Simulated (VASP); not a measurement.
Set up this calculation in VASP 6.6.1, as the native input.

```
Task                   : single point
Functional             : LDA
Potentials or basis    : VASP PAW LDA potentials, release 64 (W_sv)
Cutoff                 : 520 eV
k mesh                 : 20 × 20 × 20
Occupations            : gaussian, width 0.15 eV
Spin                   : no spin polarisation
Dipole correction      : no
Further INCAR settings : ALGO = Fast; EDIFF = 1e-06; NBANDS = 13
```

The structure of W lies in POSCAR:

```
W
1.0
   -0.0744929544      1.9864787842      2.2844506018
    1.9119858298      0.0000000000      2.2099576474
    1.9864787842      1.9864787842     -0.0744929544
W
1
Direct
    0.0000000000      0.0000000000      0.0000000000
```

This cell differs from its parent crystal: engineering shear strain xz -0.0750, normal strain along z +0.1500.

One way to write it, as run:

INCAR

```
SYSTEM = W
  ALGO = Fast
  EDIFF = 1E-6
  ENCUT = 520
  GGA = CA
  ISIF = 2
  ISMEAR = 0
  LASPH = .True.
  LCHARG = .False.
  LREAL = .False.
  LWAVE = .False.
  NBANDS = 13
  NELM = 80
  PREC = Accurate
  SIGMA = 0.15
```

KPOINTS

```
k-points
0
Gamma
  20 20 20
  0 0 0
```

Potentials or basis: VASP PAW LDA potentials, release 64 (W_sv).

Launch:

```sh
$ cat potpaw_LDA.64/W_sv/POTCAR > POTCAR
$ mpirun -np 1 vasp_std > vasp.out
```

Results of the run:

The pressure is -31.2 GPa and the band gap on the k mesh is zero (bands 7 and 8 overlap by 4.03 eV).

Caveat: the cell differs from its parent crystal (engineering shear strain xz -0.0750, normal strain along z +0.1500); the stress differs along the axes, from -35 to -27 GPa; spin-orbit coupling is left out, which moves the levels of the heavy elements.

Run time: 12 min on 1 thread of Oxide Virtual Turin-like Processor, on a shared host, peak memory 0.49 GiB.
